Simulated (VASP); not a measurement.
# VMoSe4 (P-3m1) in VASP: single point with PBE

Aim: the single point of VMoSe4 with PBE.

All numbers are computed with VASP 6.6.1; they aren't measurements. Logs are shortened: lines on timing, memory, paths and dates and some standing lists are left out, and cuts for length are marked.

### 1 The cell of the first run

Symmetry: P-3m1, No. 164, trigonal system. The conventional cell has a = 3.314 Å, b = 3.314 Å, c = 14.223 Å, α = 90.00°, β = 90.00°, γ = 120.00°. V (site symmetry -3m) has 6 Se at 2.48 Å within 3.3 Å. Within 3.4 Å of Mo (site symmetry -3m) lie 6 Se at 2.56 Å and 6 Mo at 3.31 Å. Se (site symmetry 3m) has 3 V at 2.48 Å within 3.3 Å. Within 3.4 Å of Se (site symmetry 3m) lie 3 Mo at 2.56 Å and 6 Se at 3.31 Å.

### 2 Single point, PBE

File INCAR:

```
SYSTEM = VMoSe4
PREC = Accurate
ENCUT = 520
EDIFF = 1E-7
ISMEAR = 0
SIGMA = 0.1
LREAL = .FALSE.
LASPH = .TRUE.
NELM = 80
ALGO = Normal
ISIF = 2
LWAVE = .FALSE.
LCHARG = .FALSE.
GGA = PE
NBANDS = 34
```

File KPOINTS:

```
Automatic mesh
0
G
  12 12 4
  0 0 0
```

File POSCAR:

```
VMoSe4
1.0
    3.3139433004      0.0000000000      0.0000000000
   -1.6569716502      2.8699590849      0.0000000000
    0.0000000000      0.0000000000     14.2229691943
V Mo Se
1 1 4
Direct
    0.0000000000      0.0000000000      0.0000000000
    0.0000000000      0.0000000000      0.5000000000
    0.3333333333      0.6666666667      0.1113907225
    0.3333333333      0.6666666667      0.6198538966
    0.6666666667      0.3333333333      0.3801461034
    0.6666666667      0.3333333333      0.8886092775
```

Potentials or basis: VASP PAW PBE potentials, release 64 (V_sv, Mo_sv, Se).

Launch:

```bash
$ cat potpaw_PBE.64/V_sv/POTCAR potpaw_PBE.64/Mo_sv/POTCAR potpaw_PBE.64/Se/POTCAR > POTCAR
$ mpirun -np 1 vasp_std > vasp.out
```

OUTCAR:

```text
SYSTEM = VMoSe4
   PREC = Accurate
   ENCUT = 520
   EDIFF = 1E-7
   ISMEAR = 0
   LREAL = .FALSE.
   LASPH = .TRUE.
   NELM = 80
   ISIF = 2
   GGA = PE

 ion  position               nearest neighbor table
   1  0.000  0.000  0.000-   3 2.48   6 2.48   6 2.48   3 2.48   6 2.48   3 2.48
   2  0.000  0.000  0.500-   4 2.56   5 2.56   5 2.56   4 2.56   5 2.56   4 2.56
   3  0.333  0.667  0.111-   1 2.48   1 2.48   1 2.48
   4  0.333  0.667  0.620-   2 2.56   2 2.56   2 2.56
   5  0.667  0.333  0.380-   2 2.56   2 2.56   2 2.56
   6  0.667  0.333  0.889-   1 2.48   1 2.48   1 2.48

  LATTYP: Found a hexagonal cell.
 ALAT       =     3.3139433004
 C/A-ratio  =     4.2918565301

  Lattice vectors:

 A1 = (   3.3139433004,   0.0000000000,   0.0000000000)
 A2 = (  -1.6569716502,   2.8699590849,   0.0000000000)
 A3 = (   0.0000000000,   0.0000000000,  14.2229691943)

Analysis of symmetry for initial positions (statically):
=====================================================================
 Subroutine PRICEL returns:
 Original cell was already a primitive cell.

 Routine SETGRP: Setting up the symmetry group for a
 hexagonal supercell.

 Subroutine GETGRP returns: Found 12 space group operations
 (whereof 12 operations were pure point group operations)
 out of a pool of 24 trial point group operations.

The static configuration has the point symmetry D_3d.

Analysis of symmetry for dynamics (positions and initial velocities):
=====================================================================
 Subroutine PRICEL returns:
 Original cell was already a primitive cell.

 Routine SETGRP: Setting up the symmetry group for a
 hexagonal supercell.

 Subroutine GETGRP returns: Found 12 space group operations
 (whereof 12 operations were pure point group operations)
 out of a pool of 24 trial point group operations.

The dynamic configuration has the point symmetry D_3d.

 Subroutine INISYM returns: Found 12 space group operations
 (whereof 12 operations are pure point group operations),
 and found     1 'primitive' translations

----------------------------------------------------------------------------------------

                                     Primitive cell

  volume of cell :     135.2730

  direct lattice vectors                    reciprocal lattice vectors
     3.313943300  0.000000000  0.000000000     0.301755314  0.174218512  0.000000000
    -1.656971650  2.869959085  0.000000000     0.000000000  0.348437023  0.000000000
     0.000000000  0.000000000 14.222969194     0.000000000  0.000000000  0.070308807

  length of vectors
     3.313943300  3.313943300 14.222969194     0.348437023  0.348437023  0.070308807

  position of ions in fractional coordinates (direct lattice)
     0.000000000  0.000000000  0.000000000
     0.000000000  0.000000000  0.500000000
     0.333333333  0.666666667  0.111390722
     0.333333333  0.666666667  0.619853897
     0.666666667  0.333333333  0.380146103
     0.666666667  0.333333333  0.888609278

  ion indices of the primitive-cell ions
   primitive index   ion index
                 1           1
                 2           2
                 3           3
                 4           4
                 5           5
                 6           6

----------------------------------------------------------------------------------------

 KPOINTS: Automatic mesh

Automatic generation of k-mesh.
 Grid dimensions read from file:
 generate k-points for:   12   12    4

 Generating k-lattice:

  Cartesian coordinates                     Fractional coordinates (reciprocal lattice)
     0.025146276  0.014518209  0.000000000     0.083333333 -0.000000000  0.000000000
     0.000000000  0.029036419  0.000000000     0.000000000  0.083333333  0.000000000
     0.000000000  0.000000000  0.017577202     0.000000000  0.000000000  0.250000000

  Length of vectors
     0.029036419  0.029036419  0.017577202

  Shift w.r.t. Gamma in fractional coordinates (k-lattice)
     0.000000000  0.000000000  0.000000000

 Subroutine IBZKPT returns following result:
 ===========================================

 Found     69 irreducible k-points:

 Following reciprocal coordinates:
            Coordinates               Weight
  0.000000  0.000000  0.000000      1.000000
  0.083333  0.000000  0.000000      6.000000
  0.166667  0.000000  0.000000      6.000000
  0.250000 -0.000000  0.000000      6.000000
  0.333333 -0.000000  0.000000      6.000000
  0.416667 -0.000000  0.000000      6.000000
[... 16 lines left out ...]
  0.166667  0.000000  0.250000      6.000000
  0.000000  0.166667  0.250000      6.000000
 [... further k-points ...]
   k-points           NKPTS =     69   k-points in BZ     NKDIM =     69   number of bands    NBANDS=     34
   number of dos      NEDOS =    301   number of ions     NIONS =      6
   total plane-waves  NPLWV =  84672
   dimension x,y,z NGX =    28 NGY =   28 NGZ =  108
   dimension x,y,z NGXF=    56 NGYF=   56 NGZF=  216
   ions per type =               1   1   4
   NGX,Y,Z   is equivalent  to a cutoff of  14.05, 14.05, 12.62 a.u.
   NGXF,Y,Z  is equivalent  to a cutoff of  28.09, 28.09, 25.25 a.u.
 SYSTEM =  VMoSe4
   PREC   = accura    normal or accurate (medium, high low for compatibility)
   ISTART =      0    job   : 0-new  1-cont  2-samecut
   ICHARG =      2    charge: 1-file 2-atom 10-const
   ISPIN  =      1    spin polarized calculation?
   LNONCOLLINEAR =      F non collinear calculations
   LSORBIT =      F    spin-orbit coupling
   LASPH  =      T    aspherical Exc in radial PAW
   ENCUT  =  520.0 eV  38.22 Ry    6.18 a.u.   6.16  6.16 26.45*2*pi/ulx,y,z
   NELM   =     80;   NELMIN=  2; NELMDL= -5     # of ELM steps
   EDIFF  = 0.1E-06   stopping-criterion for ELM
   LREAL  =      F    real-space projection
   EDIFFG = 0.1E-05   stopping-criterion for IOM
   NSW    =      0    number of steps for IOM
   IBRION =     -1    ionic relax: 0-MD 1-quasi-New 2-CG
   NFREE  =      0    steps in history (QN), initial steepest desc. (CG)
   ISIF   =      2    stress and relaxation
   ISYM   =      2    0-nonsym 1-usesym 2-fastsym
   POTIM  = 0.5000    time-step for ionic-motion
   TEBEG  =    0.0;   TEEND  =   0.0 temperature during run
   PSTRESS=    0.0 pullay stress
   NELECT =      51.0000    total number of electrons
   NUPDOWN=      -1.0000    fix difference up-down
   EMIN   =  10.00;   EMAX   =-10.00  energy-range for DOS
   EFERMI =   0.00;   METHOD = LEGACY
   ISMEAR =     0;   SIGMA  =   0.10  broadening in eV -4-tet -1-fermi 0-gaus
   EFERMI_NEDOS =   21; number of points for ismear=-14 and -15
   IALGO  =     38    algorithm
   IMIX   =      4    mixing-type and parameters
     AMIX     =   0.40;   BMIX     =  1.00
     AMIX_MAG =   1.60;   BMIX_MAG =  1.00
  volume/ion in A,a.u.               =      22.55       152.14
  Fermi-wavevector in a.u.,A,eV,Ry     =   1.182664  2.234910 19.030374  1.398693
  Thomas-Fermi vector in A             =   2.318913
   LORBIT       =      0    0 simple, 1 ext, 2 COOP (PROOUT), +10 PAW based schemes
   GGA     = PE    functional components
   LHFCALC =     F    Hartree Fock is set to
   AEXX    =    0.0000 exact exchange contribution
   IVDW    =     0    specifies the selected vdW correction
   LEPSILON=     F    determine dielectric tensor
   LRPA    =     F    only Hartree local field effects (RPA)
 non-spin polarized calculation
 Gauss-broadening in eV      SIGMA  =   0.10
  energy-cutoff  :      520.00
  volume of cell :      135.27
 maximum number of plane-waves:      3678
 NGX is ok and might be reduce to    28
   NGX = 13   NGY = 13   NGZ = 53

 number of electron      51.0000002 magnetization

 Free energy of the ion-electron system (eV)
  ---------------------------------------------------
  ext. energy  EPLUGINS =         0.00000000
  ---------------------------------------------------
  free energy    TOTEN  =       -37.37594194 eV

  energy without entropy =      -37.35436252  energy(sigma->0) =      -37.36515223

 E-fermi :   4.9196     XC(G=0):  -9.7727

 val. band max:        4.9079739094   @ k =   0.2500   0.2500   0.0000
 cond. band min:       4.9221696755   @ k =   0.0833   0.0833   0.0000
 fundamental gap:      0.0141957661
 Fermi energy:         4.9196184877

 k-point     1 :       0.0000    0.0000    0.0000
  band No.  band energies     occupation
      1     -59.7306      2.00000
      2     -56.7185      2.00000
      3     -33.5820      2.00000
      4     -33.5820      2.00000
      5     -33.4964      2.00000
      6     -30.7815      2.00000
[... 26 lines left out ...]
     33       8.3241      0.00000
     34       8.3241      0.00000

 k-point     2 :       0.0833    0.0000    0.0000
  band No.  band energies     occupation
      1     -59.7300      2.00000
      2     -56.7171      2.00000
      3     -33.5882      2.00000
      4     -33.5834      2.00000
      5     -33.4951      2.00000
      6     -30.7782      2.00000
[... 26 lines left out ...]
     33       8.0615      0.00000
     34       8.2231      0.00000

 k-point     3 :       0.1667    0.0000    0.0000
  band No.  band energies     occupation
      1     -59.7284      2.00000
      2     -56.7131      2.00000
      3     -33.6052      2.00000
      4     -33.5874      2.00000
      5     -33.4916      2.00000
      6     -30.7927      2.00000
[... 26 lines left out ...]
     33       7.9432      0.00000
     34       8.0457      0.00000
[... 704 lines left out ...]
 k-point    23 :       0.1667    0.0000    0.2500
  band No.  band energies     occupation
      1     -59.7284      2.00000
      2     -56.7131      2.00000
      3     -33.6052      2.00000
      4     -33.5874      2.00000
      5     -33.4917      2.00000
      6     -30.7927      2.00000
[... 26 lines left out ...]
     33       7.9338      0.00000
     34       8.0548      0.00000

 k-point    24 :       0.0000    0.1667    0.2500
  band No.  band energies     occupation
      1     -59.7284      2.00000
      2     -56.7131      2.00000
      3     -33.6052      2.00000
      4     -33.5874      2.00000
      5     -33.4917      2.00000
      6     -30.7927      2.00000
[... 26 lines left out ...]
     33       7.9369      0.00000
     34       8.0519      0.00000

 [... further k-points ...]
[... 5 lines left out ...]
  --------------------------------------------------------------------------------------
  -------------------------------------------------------------------------------------
  Total        0.1312302      0.1312302      0.1831810      0.0000000      0.0000000      0.0000000
  in kB        1.5542946      1.5542946      2.1696009      0.0000000      0.0000000      0.0000000
  external PRESSURE =       1.7593967 kB  Pullay stress =       0.0000000 kB

 VOLUME and BASIS-vectors are now :
 -----------------------------------------------------------------------------
  energy-cutoff  :      520.00
  volume of cell :      135.27
      direct lattice vectors                 reciprocal lattice vectors
     3.313943300  0.000000000  0.000000000     0.301755314  0.174218512  0.000000000
    -1.656971650  2.869959085  0.000000000     0.000000000  0.348437023  0.000000000
     0.000000000  0.000000000 14.222969194     0.000000000  0.000000000  0.070308807

 POSITION                                       TOTAL-FORCE (eV/Angst)
 -----------------------------------------------------------------------------------
      0.00000      0.00000      0.00000        -0.000000      0.000000      0.000000
      0.00000      0.00000      7.11148        -0.000000      0.000000      0.000000
     -0.00000      1.91331      1.58431         0.000000      0.000000      0.022424
     -0.00000      1.91331      8.81616         0.000000     -0.000000      0.032176
      1.65697      0.95665      5.40681         0.000000      0.000000     -0.032176
      1.65697      0.95665     12.63866        -0.000000     -0.000000     -0.022424
 -----------------------------------------------------------------------------------
    total drift:                               -0.000000     -0.000000      0.000000

  FREE ENERGIE OF THE ION-ELECTRON SYSTEM (eV)
  ---------------------------------------------------
  free  energy   TOTEN  =       -37.3759419438 eV

  energy  without entropy=      -37.3543625170  energy(sigma->0) =      -37.36515223
```

Run time: 7.2 min. Hardware: 1 thread of Intel Xeon Platinum 8375C at 2.90GHz (Ice Lake), shared host; peak memory 0.48 GiB.

What came out:

* Free energy: -37.3759 eV
* Pressure: 0.2 GPa
* Largest force: 0.032 eV/Å

Forces on the atoms (eV/Å):
```
V    0.000  0.000  0.000
Mo   0.000  0.000  0.000
Se   0.000  0.000  0.022
Se   0.000  0.000  0.032
Se   0.000  0.000 -0.032
Se   0.000  0.000 -0.022
```

Levels at points of the mesh, in eV from the Fermi level:
```csv
k point,band 22,band 23,band 24,band 25,band 26,band 27,band 28,band 29,band 30,band 31
"(0.00, 0.00, 0.00)",-0.79,-0.79,-0.02,-0.02,0.12,0.40,0.40,0.99,0.99,3.22
"(0.50, 0.00, 0.00)",-2.21,-2.02,-1.19,-0.87,-0.72,0.89,0.90,1.36,1.45,3.04
"(0.00, 0.00, 0.50)",-0.79,-0.79,-0.02,-0.02,0.11,0.40,0.40,0.99,0.99,3.22
"(0.50, 0.00, 0.50)",-2.38,-1.96,-1.19,-0.88,-0.72,0.89,0.90,1.36,1.45,3.08
```

Caveat: this functional lacks dispersion, which binds the layers, so the pressure and a relaxed spacing across them are unreliable; the run has no spin polarisation. With open d or f shells a metallic result of PBE can be an artefact of self-interaction; +U or a hybrid may open a gap.
